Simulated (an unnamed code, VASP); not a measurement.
# Two plane-wave programs on Si

File INCAR:

```
ALGO = Normal
EDIFF = 1E-6
ENCUT = 520
ISIF = 2
ISMEAR = 0
LASPH = T
LCHARG = F
LREAL = F
LWAVE = F
NBANDS = 16
NELM = 60
PREC = Accurate
SIGMA = 0.15
```

Contents of KPOINTS:

```
k-points
0
Gamma
  14 14 14
```

POSCAR

```
Si
1.0
   -0.1323677128      2.6473542551      4.5885893296
    2.4320087322     -0.1216004366      4.5885893296
    2.2996410194      2.5257538185      0.0000000000
Si
4
Direct
    0.7297169282      0.2702830718      0.7297169282
    0.2702830718      0.7297169282      0.2702830718
    0.7744251954      0.7744251954      0.2255748046
    0.2255748046      0.2255748046      0.7744251954
```

Input for the unnamed code:

```yaml
crystal:
  lattice:
    - [-0.1323677128, 2.6473542551, 4.5885893296]
    - [2.4320087322, -0.1216004366, 4.5885893296]
    - [2.2996410194, 2.5257538185, 0.0]
  atoms:
    - { symbol: Si, position: [0.7297169282, 0.2702830718, 0.7297169282] }
    - { symbol: Si, position: [0.2702830718, 0.7297169282, 0.2702830718] }
    - { symbol: Si, position: [0.7744251954, 0.7744251954, 0.2255748046] }
    - { symbol: Si, position: [0.2255748046, 0.2255748046, 0.7744251954] }
basis:
  ecutwfc: 420
kpoints:
  mp_grid: { grid: [14, 14, 14] }
hamiltonian:
  xc: lda
scf:
  occupations: { method: gaussian, width: 0.15 }
output:
  forces: true
  stress: true
  eigenvalues: true
```

Change from the starting cell: strain -0.1000 x Voigt [0, 0, 0, 0, 0, 1], atoms carried along.

Alike in both runs: task single point; functional LDA; k mesh 14 × 14 × 14; occupations gaussian, width 0.15 eV; no spin polarisation.

```csv
,VASP,unnamed code
version,VASP 6.6.1,unnamed code
potentials or method,"VASP PAW LDA potentials, release 64 (Si)","scalar-relativistic, plane waves, PAW"
plane-wave cutoff (eV),520,420
valence electrons in the cell,16,16
```

```tsv
	VASP	unnamed code	unnamed code less VASP
gap on the k mesh at the Fermi level (eV)	none	none	-
pressure (GPa)	0.1	0.0	-0.08
traceless stress, the component that is largest in VASP (GPa)	7.57	7.56	-0.012
rms of the force components (eV/Å)	0.015	0.014	-0.0006
```

LDA's correlation is that of Perdew and Zunger in VASP and of Perdew and Wang (1992) in the unnamed code. Atom by atom the forces differ by 0.001 eV/Å (rms over components). A gap of «none» marks a metal or a gap that the smearing closes.

Run times:

- unnamed code: 47 s of wall time on 1 thread of an Intel Xeon Platinum 8259CL (Skylake/Cascade Lake), started by `dft run input.yaml --threads 1 --pin off --max-ram 2560MiB --backend cpu --events-out ev --progress --plain --runs-dir out`.

Each time is that of a single run on a host shared with other jobs, which can slow it. A run may also have computed things that aren't shown. The unnamed code was a development build. These times show the scale of the cost.
